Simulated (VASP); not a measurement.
A run of VASP 6.6.1 is set up as follows.

File INCAR:

```
ALGO = Normal
EDIFF = 1E-8
ENCUT = 520
GGA = PE
ISIF = 2
ISMEAR = -1
LASPH = T
LCHARG = F
LEFG = T
LREAL = F
LWAVE = F
NBANDS = 7
NELM = 80
PREC = Accurate
SIGMA = 0.05
```

The input KPOINTS:

```
k-points
0
Gamma
  20 20 20
```

POSCAR

```
Be
1.0
   -1.2585152229      1.2585152229      1.2585152229
    1.2585152229     -1.2585152229      1.2585152229
    1.2585152229      1.2585152229     -1.2585152229
Be
1
Direct
    0.0000000000      0.0000000000      0.0000000000
```

Potentials or basis: VASP PAW PBE potentials, release 64 (Be).

Run with:

```sh
$ cat potpaw_PBE.64/Be/POTCAR > POTCAR
$ mpirun -np 1 vasp_std > vasp.out
```

Predict the pressure.

-2.3 GPa.

Estimate the band gap on the k mesh.

zero (bands 1 and 2 overlap by 5.20 eV).

The VASP run behind this took 8.3 s (wall time) on one MPI rank of Intel Xeon 8259CL. The host was shared with other jobs.
